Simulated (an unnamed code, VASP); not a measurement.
KCdCO3F in VASP and in the unnamed code

File INCAR:

```
ALGO = Normal ; EDIFF = 1E-7
EDIFFG = -0.02 ; ENCUT = 520
GGA = PE ; GGA_COMPAT = F
IBRION = 2 ; ISIF = 2
ISMEAR = -1 ; LASPH = T
LCHARG = F ; LREAL = F
LWAVE = F ; NELM = 120
NELMIN = 4 ; NSW = 80
PREC = Accurate ; SIGMA = 0.02
```

Contents of KPOINTS:

```
k-points
0
Gamma
  5 5 5
```

The input POSCAR:

```
KCdCO3F
1.0
    5.1324000000      0.0000000000      0.0000000000
   -2.5662000000      4.4447887824      0.0000000000
    0.0000000000      0.0000000000      4.4324000000
K Cd C O F
1 1 1 3 1
Direct
    0.0000000000      0.0000000000      0.0000000000
    0.6666666667      0.3333333333      0.5000000000
    0.3333333333      0.6666666667      0.5000000000
    0.1925000000      0.3850000000      0.5000000000
    0.1925000000      0.8075000000      0.5000000000
    0.6150000000      0.8075000000      0.5000000000
    0.6666666667      0.3333333333      0.0000000000
```

Input for the unnamed code:

```yaml
crystal:
  lattice:
    - [5.1324, 0.0, 0.0]
    - [-2.5662, 4.4447887824, 0.0]
    - [0.0, 0.0, 4.4324]
  atoms:
    - { symbol: K, position: [0.0, 0.0, 0.0] }
    - { symbol: Cd, position: [0.6666666667, 0.3333333333, 0.5] }
    - { symbol: C, position: [0.3333333333, 0.6666666667, 0.5] }
    - { symbol: O, position: [0.1925, 0.385, 0.5] }
    - { symbol: O, position: [0.1925, 0.8075, 0.5] }
    - { symbol: O, position: [0.615, 0.8075, 0.5] }
    - { symbol: F, position: [0.6666666667, 0.3333333333, 0.0] }
kpoints:
  mp_grid: { grid: [5, 5, 5] }
scf:
  occupations: { method: fermi_dirac, width: 0.02 }
hamiltonian:
  xc: pbe
  pseudopotentials: { kind: paw }
output:
  forces: true
  stress: true
  populations: true
  efg:
    quadrupole_moments_barn: { K: 0.0603, O: -0.02558 }
    contact_densities: true
  write_density: true
  write_potential: true
  elf: true
  volumetric_format: npy
relax:
  f_tol: 0.02
  max_steps: 60
```

Alike in both runs: task relaxation of the atoms; functional PBE; k mesh 5 × 5 × 5; occupations fermi-dirac, width 0.02 eV; no spin polarisation.

|  | VASP | unnamed code |
| --- | --- | --- |
| version | VASP 6.6.1 | unnamed code |
| potentials or method | VASP PAW PBE potentials, release 64 (K_sv, Cd_sv_GW, C, O, F) | plane-wave PAW, scalar-relativistic |
| plane-wave cutoff (eV) | 520 | 420 |
| valence electrons in the cell | 58 | 58 |

```tsv
	VASP	unnamed code	unnamed code less VASP
gap on the k mesh at the Fermi level, each at its own relaxed structure (eV)	1.84	1.83	-0.004
```

The unnamed code's warnings: stress scf threshold loose.

Noted on VASP's run: the standard files for N, O and F lose accuracy on very short bonds.

Run times:

- unnamed code: 30 s of wall time on 1 thread of an Arm Neoverse V1, started by `dft run input.yaml --threads 1 --pin off --max-ram 3072MiB --backend cpu --events-out ev --progress --plain --runs-dir out`.

Each time is that of a single run on a host shared with other jobs, which can slow it. The unnamed code's time covers its whole relaxation, of 4 steps. The unnamed code was a development build. These times show the scale of the cost.
